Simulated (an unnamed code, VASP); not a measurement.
C in VASP and in the unnamed code

```
C
1.0
     2.52210    0.00000    0.00000
    -1.26105    2.18420    0.00000
     0.00000    0.00000    8.23710
C
8
Direct
  0.99245 0.01261 0.09048
  0.99125 0.98098 0.59285
  0.01257 0.98731 0.40640
  0.00233 0.99255 0.90621
  0.35108 0.68028 0.15695
  0.67605 0.34184 0.65567
  0.32518 0.66545 0.34556
  0.64909 0.33898 0.84588
```

Change from the starting cell: all atoms moved at random (sigma 0.03 Å a component).

Alike in both runs: task single point; functional r2SCAN; k mesh 12 × 12 × 4; occupations gaussian, width 0.05 eV; no spin polarisation.

```csv
,VASP,unnamed code
version,VASP 6.6.1,unnamed code
potentials or method,"VASP PAW PBE potentials, release 64 (C)","scalar-relativistic, plane waves, PAW"
plane-wave cutoff (eV),520,500
valence electrons in the cell,32,32
```

```tsv
	VASP	unnamed code	unnamed code less VASP
gap on the k mesh at the Fermi level (eV)	3.79	3.81	+0.022
least direct gap on the mesh (eV)	4.12	4.16	+0.039
pressure (GPa)	0.9	-0.2	-1.09
traceless stress, the component that is largest in VASP (GPa)	7.40	7.37	-0.024
rms of the force components (eV/Å)	1.463	1.456	-0.0069
```

VASP's potentials were made for PBE, not for r2SCAN. Atom by atom the forces differ by 0.008 eV/Å (rms over components). With one functional, cell and mesh, what is left measures potentials, basis and numerics.

Time and hardware:

|  | VASP | unnamed code |
| --- | --- | --- |
| wall time | not given | 22 s |
| run on | 1 core | 2 threads |
| processor | Intel Xeon 6975P-C (Granite Rapids) | Intel Xeon Platinum 8375C (Ice Lake) |
| launch command | `mpirun -np 1 vasp_std > vasp.out` | `dft run input.yaml --threads 2 --pin off --max-ram 5120MiB --backend cpu --events-out ev --progress --plain --runs-dir out` |

Each run was timed once on a shared host, so it is rough. A time includes anything else that the run computed. The unnamed code was a development build.
